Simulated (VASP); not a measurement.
A run of VASP 6.6.1 is set up as follows.

File INCAR:

```
  ALGO = Normal
  EDIFF = 1E-6
  ENCUT = 600
  GGA = PE
  GGA_COMPAT = False
  ISIF = 2
  ISMEAR = 0
  LASPH = True
  LCHARG = False
  LREAL = False
  LWAVE = False
  NBANDS = 28
  NELM = 120
  PREC = Accurate
  SIGMA = 0.2
```

File KPOINTS:

```
k-points
0
Gamma
  6 6 6
```

The input POSCAR:

```
BiO4
1.0
   -2.1846558134      2.1846558134      3.2795919551
    2.1846558134     -2.1846558134      3.2795919551
    2.1846558134      2.1846558134     -3.2795919551
Bi O
1 4
Direct
    0.0000000000      0.0000000000      0.0000000000
    0.6786175948      0.6786175948      0.0000000000
    0.3213824052      0.3213824052      0.0000000000
    0.5000000000      0.0000000000      0.5000000000
    0.0000000000      0.5000000000      0.5000000000
```

Potentials or basis: VASP PAW PBE potentials, release 64 (Bi_d, O).

The run is started by

```sh
$ cat potpaw_PBE.64/Bi_d/POTCAR potpaw_PBE.64/O/POTCAR > POTCAR
$ mpirun -np 1 vasp_std > vasp.out
```

Question: What does it give for the largest force?

Answer: 0.080 eV/Å.

Question: Estimate the pressure.

Answer: 0.4 GPa.

Forces in eV/Å, atoms in the order of the input:
```
Bi   0.000  0.000  0.000
O    0.000  0.000 -0.080
O    0.000  0.000  0.080
O    0.000  0.000  0.000
O    0.000  0.000  0.000
```

Caveat: an odd number of electrons without spin polarisation forces a metal; a magnetic or distorted state may lie lower.

Time and hardware: a run of the PBE single point behind this (5 atoms in its input) needed 50 s (wall time) on one MPI rank of Intel Xeon 8481C. The host was shared with other jobs, which can slow a run.
